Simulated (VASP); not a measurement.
Write the native input for VASP 6.6.1 that does the following.

```
Task                   : relaxation of cell and atoms
Functional             : PBE
Potentials or basis    : VASP PAW PBE potentials, release 64 (Si, N)
Cutoff                 : 600 eV
k mesh                 : 6 × 6 × 4
Occupations            : gaussian, width 0.1 eV
Spin                   : no spin polarisation
Dipole correction      : no
Further INCAR settings : ALGO = Normal; EDIFF = 1e-07; IBRION = 2; EDIFFG = -0.04; NSW = 90; ISIF = 3
```

The structure of Si3N lies in POSCAR:

```
Si3N
1.0
    3.8980267398      0.0000000000      0.0000000000
   -1.9490133699      3.3757901813      0.0000000000
    0.0000000000      0.0000000000      4.1139627214
Si N
3 1
Direct
    0.0000000000      0.0000000000      0.5000000000
    0.3333333333      0.6666666667      0.0000000000
    0.6666666667      0.3333333333      0.0000000000
    0.0000000000      0.0000000000      0.0000000000
```

One way to write it, as run:

INCAR

```
SYSTEM = Si3N
ALGO = Normal
EDIFF = 1E-7
EDIFFG = -0.04
ENCUT = 600
GGA = PE
GGA_COMPAT = .False.
IBRION = 2
ISIF = 3
ISMEAR = 0
LASPH = .True.
LCHARG = .False.
LREAL = .False.
LWAVE = .False.
NELM = 120
NELMIN = 4
NSW = 90
PREC = Accurate
SIGMA = 0.1
```

KPOINTS

```
k-points
0
Gamma
  6 6 4
  0 0 0
```

Potentials or basis: VASP PAW PBE potentials, release 64 (Si, N).

Launch:

```sh
$ cat potpaw_PBE.64/Si/POTCAR potpaw_PBE.64/N/POTCAR > POTCAR
$ mpirun -np 1 vasp_std > vasp.out
```

It gave:

- Relaxed volume: 15.18 Å³/atom
- Relaxed cell: a = 4.554 Å, b = 4.554 Å, c = 3.380 Å, α = 90.00°, β = 90.00°, γ = 120.00°
- Space group after relaxing (to 0.1 Å): P6/mmm (No. 191)
- Pressure after relaxing: 0.0 GPa
- Band gap on the k mesh: zero (an odd number of electrons rules out a gap without spin polarisation)

Caveat: the k points lie up to 0.46 Å⁻¹ apart in the final cell, too coarse for converged energies and pressures of a metal; a cell axis changed by over 15 % at a fixed basis, so the end point is rough; an odd number of electrons without spin polarisation forces a metal; a magnetic or distorted state may lie lower.

Wall time 2.9 min on 1 thread of Intel(R) Xeon(R) Processor (Emerald Rapids) (shared host), peak memory 0.19 GiB.
